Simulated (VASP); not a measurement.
# AlGa3Sb4 (Amm2) in VASP: single point with PBEsol

Aim: the single point of AlGa3Sb4 with PBEsol.

Everything below comes from runs of VASP 6.6.1. Logs are shortened: lines on timing, memory, paths and dates and some standing lists are left out, and cuts for length are marked.

### 1 The cell of the first run

Symmetry: Amm2, No. 38, orthorhombic system. The conventional cell has a = 4.330 Å, b = 8.662 Å, c = 12.249 Å, α = 90.00°, β = 90.00°, γ = 90.00°. Al (site symmetry mm2) has 4 Sb at 2.66 Å within 3.5 Å. Within 3.5 Å of Ga (site symmetry m) lie 4 Sb at 2.65 Å. Within 3.5 Å of Ga (site symmetry mm2) lie 4 Sb at 2.65 Å. Sb (site symmetry m) has 3 Ga at 2.65 Å and 1 Al at 2.66 Å within 3.5 Å. Sb (site symmetry mm2) has 4 Ga at 2.65 Å within 3.5 Å. Within 3.5 Å of Sb (site symmetry mm2) lie 2 Ga at 2.65 Å and 2 Al at 2.66 Å.

### 2 Single point, PBEsol

INCAR reads:

```
ALGO = Normal
EDIFF = 1E-6
ENCUT = 500
GGA = PS
GGA_COMPAT = False
ISIF = 2
ISMEAR = 0
KPAR = 4
LASPH = True
LCHARG = False
LREAL = False
LWAVE = False
NBANDS = 76
NELM = 120
PREC = Accurate
SIGMA = 0.01
```

KPOINTS reads:

```
k-points
0
Gamma
  6 6 6
```

POSCAR reads:

```
AlGa3Sb4
1.0
   -6.1241244055      6.1241244055      0.0000000000
   -6.1244764839     -0.0003520784      6.1242544935
    0.0003520784      6.1244764839      6.1242544935
Al Ga Sb
2 6 8
Direct
    0.0002134400     -0.0002134400     -0.0002134400
    0.5002134400     -0.0002134400     -0.0002134400
    0.0000051575      0.5001477493     -0.0001580643
    0.0000051575     -0.0001580643      0.5001477493
    0.5000051575      0.5001477493     -0.0001580643
    0.5000051575     -0.0001580643      0.5001477493
   -0.0001757879      0.5001757879      0.5001757879
    0.4998242121      0.5001757879      0.5001757879
    0.8746288809      0.8746842447      0.3760579935
    0.3746288809      0.8746842447      0.3760579935
    0.8749521358      0.3750478642      0.3750478642
    0.8757421352      0.8742578648      0.8742578648
    0.3749521358      0.3750478642      0.3750478642
    0.3757421352      0.8742578648      0.8742578648
    0.8746288809      0.3760579935      0.8746842447
    0.3746288809      0.3760579935      0.8746842447
```

Potentials or basis: VASP PAW PBE potentials, release 64 (Al, Ga_d, Sb).

Started as:

```console
cat potpaw_PBE.64/Al/POTCAR potpaw_PBE.64/Ga_d/POTCAR potpaw_PBE.64/Sb/POTCAR > POTCAR
mpirun -np 4 vasp_std > vasp.out
```

OUTCAR:

```text
EDIFF = 1E-6
   ENCUT = 500
   GGA = PS
   ISIF = 2
   ISMEAR = 0
   LASPH = True
   LREAL = False
   NELM = 120
   PREC = Accurate

 ion  position               nearest neighbor table
   1  0.000  1.000  1.000-  12 2.66  14 2.66   9 2.66  15 2.66
   2  0.500  1.000  1.000-  12 2.66  14 2.66  10 2.66  16 2.66
   3  0.000  0.500  1.000-  12 2.65  15 2.65  16 2.65  11 2.65
   4  0.000  1.000  0.500-  12 2.65   9 2.65  10 2.65  11 2.65
   5  0.500  0.500  1.000-  14 2.65  16 2.65  15 2.65  13 2.65
   6  0.500  1.000  0.500-  14 2.65  10 2.65   9 2.65  13 2.65
[... 8 lines left out ...]
  15  0.875  0.376  0.875-   7 2.65   3 2.65   5 2.65   1 2.66
  16  0.375  0.376  0.875-   8 2.65   5 2.65   3 2.65   2 2.66

  LATTYP: Found a body centered orthorhombic cell.
 ALAT       =     8.6608197919
 B/A-ratio  =     1.0001149808
 C/A-ratio  =     1.4142436029

  Lattice vectors:

 A1 = (   6.1244764839,   0.0003520784,  -6.1242544935)
 A2 = (  -6.1244764839,  -0.0003520784,  -6.1242544935)
 A3 = (   0.0003520784,   6.1244764839,   6.1242544935)

Analysis of symmetry for initial positions (statically):
=====================================================================
 Subroutine PRICEL returns following result:

  LATTYP: Found a base centered orthorhombic cell.
 ALAT       =     8.6618156200
 B/A-ratio  =     1.4140810108
 C/A-ratio  =     0.4999425162

  Lattice vectors:

 A1 = (  -3.0624142811,  -3.0624142811,  -6.1242544935)
 A2 = (  -3.0624142811,  -3.0624142811,   6.1242544935)
 A3 = (  -3.0620622027,   3.0620622027,   0.0000000000)

   2 primitive cells build up your supercell.

 Routine SETGRP: Setting up the symmetry group for a
 body centered orthorhombic supercell.

 Subroutine GETGRP returns: Found  4 space group operations
 (whereof  4 operations were pure point group operations)
 out of a pool of  8 trial point group operations.

The static configuration has the point symmetry C_2v.

Analysis of symmetry for dynamics (positions and initial velocities):
=====================================================================
 Subroutine PRICEL returns following result:

  LATTYP: Found a base centered orthorhombic cell.
 ALAT       =     8.6618156200
 B/A-ratio  =     1.4140810108
 C/A-ratio  =     0.4999425162

  Lattice vectors:

 A1 = (  -3.0624142811,  -3.0624142811,  -6.1242544935)
 A2 = (  -3.0624142811,  -3.0624142811,   6.1242544935)
 A3 = (  -3.0620622027,   3.0620622027,   0.0000000000)

   2 primitive cells build up your supercell.

 Routine SETGRP: Setting up the symmetry group for a
 body centered orthorhombic supercell.

 Subroutine GETGRP returns: Found  4 space group operations
 (whereof  4 operations were pure point group operations)
 out of a pool of  8 trial point group operations.

The dynamic configuration has the point symmetry C_2v.

 Subroutine INISYM returns: Found  4 space group operations
 (whereof  4 operations are pure point group operations),
 and found     2 'primitive' translations

----------------------------------------------------------------------------------------

                                     Primitive cell

  volume of cell :     229.7160

  direct lattice vectors                    reciprocal lattice vectors
    -3.062414281 -3.062414281 -6.124254493    -0.081634938 -0.081634938 -0.081642590
    -3.062414281 -3.062414281  6.124254493    -0.081634938 -0.081634938  0.081642590
    -3.062062203  3.062062203  0.000000000    -0.163288649  0.163288649  0.000000000

  length of vectors
     7.500883652  7.500883652  4.330409896     0.141400278  0.141400278  0.230925022

  position of ions in fractional coordinates (direct lattice)
     0.000213440  0.999786560  1.000000000
     0.000158064  0.500147749  0.500000000
     0.499852251  0.999841936  0.500000000
     0.499824212  0.500175788  1.000000000
     0.623942007  0.874684245  1.000000000
     0.624952136  0.375047864  0.500000000
     0.125742135  0.874257865  0.500000000
     0.125315755  0.376057993  1.000000000

  ion indices of the primitive-cell ions
   primitive index   ion index
                 1           1
                 2           3
                 3           4
                 4           7
                 5           9
                 6          11
                 7          12
                 8          15

----------------------------------------------------------------------------------------

 KPOINTS: k-points

Automatic generation of k-mesh.
 Grid dimensions read from file:
 generate k-points for:    6    6    6

 Generating k-lattice:

  Cartesian coordinates                     Fractional coordinates (reciprocal lattice)
    -0.013607387  0.013607387 -0.013607098     0.166666667 -0.000000000 -0.000000000
    -0.013605823 -0.013605823  0.013607098     0.000000000  0.166666667  0.000000000
     0.013605823  0.013605823  0.013607098     0.000000000  0.000000000  0.166666667

  Length of vectors
     0.023568519  0.023566713  0.023566713

  Shift w.r.t. Gamma in fractional coordinates (k-lattice)
     0.000000000  0.000000000  0.000000000

 Subroutine IBZKPT returns following result:
 ===========================================

 Found     46 irreducible k-points:

 Following reciprocal coordinates:
            Coordinates               Weight
  0.000000  0.000000  0.000000      1.000000
  0.166667  0.000000  0.000000      4.000000
  0.333333  0.000000  0.000000      4.000000
  0.500000  0.000000  0.000000      2.000000
  0.000000  0.166667 -0.000000      4.000000
  0.166667  0.166667 -0.000000      4.000000
[... 16 lines left out ...]
  0.500000  0.166667  0.166667      4.000000
 -0.333333  0.166667  0.166667      4.000000
 [... further k-points ...]
   k-points           NKPTS =     46   k-points in BZ     NKDIM =     46   number of bands    NBANDS=     76
   number of dos      NEDOS =    301   number of ions     NIONS =     16
   total plane-waves  NPLWV = 262144
   dimension x,y,z NGX =    64 NGY =   64 NGZ =   64
   dimension x,y,z NGXF=   128 NGYF=  128 NGZF=  128
   ions per type =               2   6   8
   NGX,Y,Z   is equivalent  to a cutoff of  12.28, 12.28, 12.28 a.u.
   NGXF,Y,Z  is equivalent  to a cutoff of  24.57, 24.57, 24.57 a.u.
 SYSTEM =  unknown system
   PREC   = accura    normal or accurate (medium, high low for compatibility)
   ISTART =      0    job   : 0-new  1-cont  2-samecut
   ICHARG =      2    charge: 1-file 2-atom 10-const
   ISPIN  =      1    spin polarized calculation?
   LNONCOLLINEAR =      F non collinear calculations
   LSORBIT =      F    spin-orbit coupling
   LASPH  =      T    aspherical Exc in radial PAW
   ENCUT  =  500.0 eV  36.75 Ry    6.06 a.u.  15.79 15.79 15.79*2*pi/ulx,y,z
   NELM   =    120;   NELMIN=  2; NELMDL= -5     # of ELM steps
   EDIFF  = 0.1E-05   stopping-criterion for ELM
   LREAL  =      F    real-space projection
   EDIFFG = 0.1E-04   stopping-criterion for IOM
   NSW    =      0    number of steps for IOM
   IBRION =     -1    ionic relax: 0-MD 1-quasi-New 2-CG
   NFREE  =      0    steps in history (QN), initial steepest desc. (CG)
   ISIF   =      2    stress and relaxation
   ISYM   =      2    0-nonsym 1-usesym 2-fastsym
   POTIM  = 0.5000    time-step for ionic-motion
   TEBEG  =    0.0;   TEEND  =   0.0 temperature during run
   PSTRESS=    0.0 pullay stress
   NELECT =     124.0000    total number of electrons
   NUPDOWN=      -1.0000    fix difference up-down
   EMIN   =  10.00;   EMAX   =-10.00  energy-range for DOS
   EFERMI =   0.00;   METHOD = LEGACY
   ISMEAR =     0;   SIGMA  =   0.01  broadening in eV -4-tet -1-fermi 0-gaus
   EFERMI_NEDOS =   21; number of points for ismear=-14 and -15
   IALGO  =     38    algorithm
   IMIX   =      4    mixing-type and parameters
     AMIX     =   0.40;   BMIX     =  1.00
     AMIX_MAG =   1.60;   BMIX_MAG =  1.00
  volume/ion in A,a.u.               =      28.71       193.77
  Fermi-wavevector in a.u.,A,eV,Ry     =   1.057974  1.999281 15.229124  1.119309
  Thomas-Fermi vector in A             =   2.193266
   LORBIT       =      0    0 simple, 1 ext, 2 COOP (PROOUT), +10 PAW based schemes
   GGA     = PS    functional components
   LHFCALC =     F    Hartree Fock is set to
   AEXX    =    0.0000 exact exchange contribution
   IVDW    =     0    specifies the selected vdW correction
   LEPSILON=     F    determine dielectric tensor
   LRPA    =     F    only Hartree local field effects (RPA)
 non-spin polarized calculation
 Gauss-broadening in eV      SIGMA  =   0.01
  energy-cutoff  :      500.00
  volume of cell :      459.43
 maximum number of plane-waves:     11702
   NGX = 31   NGY = 31   NGZ = 31

 number of electron     123.9999922 magnetization

 Free energy of the ion-electron system (eV)
  ---------------------------------------------------
  ext. energy  EPLUGINS =         0.00000000
  ---------------------------------------------------
  free energy    TOTEN  =       -66.62301001 eV

  energy without entropy =      -66.62301001  energy(sigma->0) =      -66.62301001

 E-fermi :   4.7832     XC(G=0):  -9.1463

 val. band max:        4.7163817486   @ k =   0.0000   0.0000   0.0000
 cond. band min:       4.8896057511   @ k =   0.0000   0.0000   0.0000
 fundamental gap:      0.1732240025
 Fermi energy:         4.7832440988

 k-point     1 :       0.0000    0.0000    0.0000
  band No.  band energies     occupation
      1     -10.2440      2.00000
      2     -10.2437      2.00000
      3     -10.2373      2.00000
      4     -10.2286      2.00000
      5     -10.2274      2.00000
      6     -10.2224      2.00000
[... 66 lines left out ...]
     73       6.0527      0.00000
     74       7.5529      0.00000

 k-point     2 :       0.1667    0.0000    0.0000
  band No.  band energies     occupation
      1     -10.2429      2.00000
      2     -10.2428      2.00000
      3     -10.2360      2.00000
      4     -10.2284      2.00000
      5     -10.2274      2.00000
      6     -10.2228      2.00000
[... 1686 lines left out ...]
 k-point    24 :      -0.3333    0.1667    0.1667
  band No.  band energies     occupation
      1     -10.2401      2.00000
      2     -10.2379      2.00000
      3     -10.2308      2.00000
      4     -10.2293      2.00000
      5     -10.2275      2.00000
      6     -10.2252      2.00000
[... 66 lines left out ...]
     73       8.3251      0.00000
     74       8.3706      0.00000

 [... further k-points ...]

 [bands above 74 left out]

------------------------ aborting loop because EDIFF is reached ----------------------------------------

  FORCE on cell =-STRESS in cart. coord.  units (eV):
  Direction    XX          YY          ZZ          XY          YZ          ZX
  --------------------------------------------------------------------------------------
  -------------------------------------------------------------------------------------
  Total        0.3581212      0.3581212      0.3588005     -0.0109535      0.0000000      0.0000000
  in kB        1.2488765      1.2488765      1.2512453     -0.0381980      0.0000000      0.0000000
  external PRESSURE =       1.2496661 kB  Pullay stress =       0.0000000 kB

 VOLUME and BASIS-vectors are now :
 -----------------------------------------------------------------------------
  energy-cutoff  :      500.00
  volume of cell :      459.43
      direct lattice vectors                 reciprocal lattice vectors
    -6.124124405  6.124124405  0.000000000    -0.081644324  0.081644324 -0.081642590
    -6.124476484 -0.000352078  6.124254493    -0.081634938 -0.081634938  0.081642590
     0.000352078  6.124476484  6.124254493     0.081634938  0.081634938  0.081642590

 POSITION                                       TOTAL-FORCE (eV/Angst)
 -----------------------------------------------------------------------------------
     -6.12412      6.12412     12.24589        -0.000000      0.000000      0.004147
     -9.18619      9.18619     12.24589         0.000000      0.000000      0.004147
     -3.06282      6.12336      9.18632         0.004389      0.004389      0.000521
     -6.12336      3.06282      9.18632        -0.004389     -0.004389      0.000521
     -6.12488      9.18543      9.18632         0.004389      0.004389      0.000521
     -9.18543      6.12488      9.18632        -0.004389     -0.004389      0.000521
[... 8 lines left out ...]
     -7.65919     10.71319      7.65986        -0.012166     -0.012166      0.012473
     -4.59712      7.65112      7.65986        -0.012166     -0.012166      0.012473
 -----------------------------------------------------------------------------------
    total drift:                                0.000000      0.000000      0.000332

  FREE ENERGIE OF THE ION-ELECTRON SYSTEM (eV)
  ---------------------------------------------------
  free  energy   TOTEN  =       -66.6230100083 eV

  energy  without entropy=      -66.6230100083  energy(sigma->0) =      -66.62301001
```

Run time: 12 min. Hardware: 4 MPI ranks of Intel Xeon Platinum 8375C at 2.90GHz (Ice Lake), shared host; peak memory 1.3 GiB.

Results:

* Free energy: -66.6230 eV
* Pressure: 0.1 GPa
* Largest force: 0.025 eV/Å
* Band gap on the k mesh: 0.17 eV

Forces in eV/Å, atoms in the order of the input:
```
Al   0.000  0.000  0.004
Al   0.000  0.000  0.004
Ga   0.004  0.004  0.001
Ga  -0.004 -0.004  0.001
Ga   0.004  0.004  0.001
Ga  -0.004 -0.004  0.001
Ga   0.000  0.000 -0.005
Ga   0.000  0.000 -0.005
Sb   0.012  0.012  0.012
Sb   0.012  0.012  0.012
Sb   0.000  0.000  0.000
Sb   0.000  0.000 -0.025
Sb   0.000  0.000  0.000
Sb   0.000  0.000 -0.025
Sb  -0.012 -0.012  0.012
Sb  -0.012 -0.012  0.012
```

Caveat: semilocal functionals underestimate gaps, and a narrow one can read as zero; the PAW data sets were made with another functional, which shifts forces and pressure a little; spin-orbit coupling is left out, which moves the levels of the heavy elements. A k mesh can miss the band edges.
